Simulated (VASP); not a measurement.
A run of VASP 6.6.1 is set up as follows.

Contents of INCAR:

```
SYSTEM = MgCd2O3
PREC     = Accurate       ! precision mode
ENCUT    = 600            ! plane-wave cutoff, eV
EDIFF    = 1E-6           ! SCF threshold, eV
ISMEAR   = 0              ! smearing method
SIGMA    = 0.15           ! smearing width, eV
LREAL    = .FALSE.        ! projectors in reciprocal space
LASPH    = .TRUE.         ! aspherical terms in the spheres
NELM     = 120            ! most SCF steps
ALGO     = Normal         ! electronic algorithm
ISIF     = 2              ! what is computed and relaxed
LWAVE    = .FALSE.        ! write WAVECAR
LCHARG   = .TRUE.         ! write CHGCAR
GGA      = PE             ! functional
LELF     = .TRUE.         ! ELF
LVHAR    = .TRUE.       
NBANDS   = 31             ! bands
GGA_COMPAT= .FALSE.
```

The input KPOINTS:

```
Automatic mesh
0
G
  3 3 3
  0 0 0
```

POSCAR

```
MgCd2O3
1.0
    5.8329986709      0.0000000033      0.0000000000
   -2.9164993383      5.0515250276      0.0000000000
    0.0000000000      0.0000000000      3.1061098433
Mg Cd O
1 2 3
Direct
    0.0000000000      0.0000000000      0.0000000000
    0.3333333333      0.6666666667      0.0000000000
    0.6666666667      0.3333333333      0.0000000000
    0.0000000000      0.5000000000      0.5000000000
    0.5000000000      0.5000000000      0.5000000000
    0.5000000000      0.0000000000      0.5000000000
```

Potentials or basis: VASP PAW PBE potentials, release 64 (Mg, Cd, O).

The run is started by

```bash
$ cat potpaw_PBE.64/Mg/POTCAR potpaw_PBE.64/Cd/POTCAR potpaw_PBE.64/O/POTCAR > POTCAR
$ mpirun -np 1 vasp_std > vasp.out
```

**Question.** What does it give for the pressure?

**Answer.** 0.8 GPa.

**Question.** Predict the band gap on the k mesh.

**Answer.** Zero (bands 22 and 23 overlap by 0.02 eV).

Stress tensor (GPa, compression positive):
```
0.81 0.00 0.00
0.00 0.81 0.00
0.00 0.00 0.91
```

Caveat: the k points lie up to 0.67 Å⁻¹ apart; semilocal functionals underestimate gaps, and a narrow one can read as zero.

Timing: the PBE single point behind this (6 atoms in its input) took 38 s on one MPI rank of Intel Xeon 8481C. The host was shared, so the time is rough.
